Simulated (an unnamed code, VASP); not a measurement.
# One calculation of S, two programs

The input INCAR:

```
SYSTEM = S
  PREC = Accurate
  ENCUT = 600
  EDIFF = 1E-6
  ISMEAR = 0
  SIGMA = 0.1
  LREAL = .FALSE.
  LASPH = .TRUE.
  NELM = 80
  ALGO = Normal
  ISIF = 3
  LWAVE = .FALSE.
  LCHARG = .FALSE.
  GGA = PS
  IBRION = 2
  NSW = 90
  EDIFFG = -0.04
```

File KPOINTS:

```
regular mesh
0
G
  6 6 6
  0 0 0
```

File POSCAR:

```
S
1.0
   -2.9648654711      2.9648654711      1.6173888443
    2.9648654711     -2.9648654711      1.6173888443
    2.9648654711      2.9648654711     -1.6173888443
S
2
Direct
    0.0000000000      0.0000000000      0.0000000000
    0.7500000000      0.2500000000      0.5000000000
```

Input for the unnamed code:

```yaml
crystal:
  lattice:
    - [-2.9648654711, 2.9648654711, 1.6173888443]
    - [2.9648654711, -2.9648654711, 1.6173888443]
    - [2.9648654711, 2.9648654711, -1.6173888443]
  atoms:
    - { symbol: S, position: [0.0, 0.0, 0.0] }
    - { symbol: S, position: [0.75, 0.25, 0.5] }
basis:
  ecutwfc: 420
kpoints:
  mp_grid: { grid: [6, 6, 6] }
hamiltonian:
  xc: pbesol
scf:
  occupations: { method: gaussian, width: 0.1 }
  lower_state_search: "off"
output:
  forces: true
  stress: true
  eigenvalues: true
relax:
  adjacent_minimum: "off"
  f_tol: 0.04
  max_steps: 70
  cell: { stress_tol: 0.4 }
```

Alike in both runs: task relaxation of cell and atoms; functional PBEsol; k mesh 6 × 6 × 6; occupations gaussian, width 0.1 eV; no spin polarisation.

|  | VASP | unnamed code |
| --- | --- | --- |
| version | VASP 6.6.1 | unnamed code |
| potentials or method | VASP PAW PBE potentials, release 64 (S), cutoff 600 eV | scalar-relativistic, plane waves, PAW |
| valence electrons in the cell | 12 | 12 |

VASP gave:

- gap on the k mesh at the Fermi level, each at its own relaxed structure (eV): none
- relaxed volume (Å³/atom): 16.79
- relaxed cell length with the largest relative difference (Å): 3.734

Problem. Which values does the unnamed code return?

Solution. gap on the k mesh at the Fermi level, each at its own relaxed structure (eV): none; relaxed volume (Å³/atom): 16.79; relaxed cell length with the largest relative difference (Å): 3.727.

VASP's potentials were made for PBE, not for PBEsol. A gap of «none» marks a metal or a gap that the smearing closes.

The k mesh is coarse, so the values compare programs but aren't converged. Noted on VASP's run: the volume moved by over 15 %.

Cost of the runs:

- unnamed code: 1.5 s of wall time on 4 threads (processor not recorded), started by `dft run input.yaml --threads 4 --pin off --max-ram 8192MiB --backend cpu --events-out ev --progress --plain --runs-dir out`.

Each time is that of a single run on a shared host, so it is rough. The unnamed code's time covers its whole relaxation, of 7 steps. The unnamed code was a development build. These times show the scale of the cost.
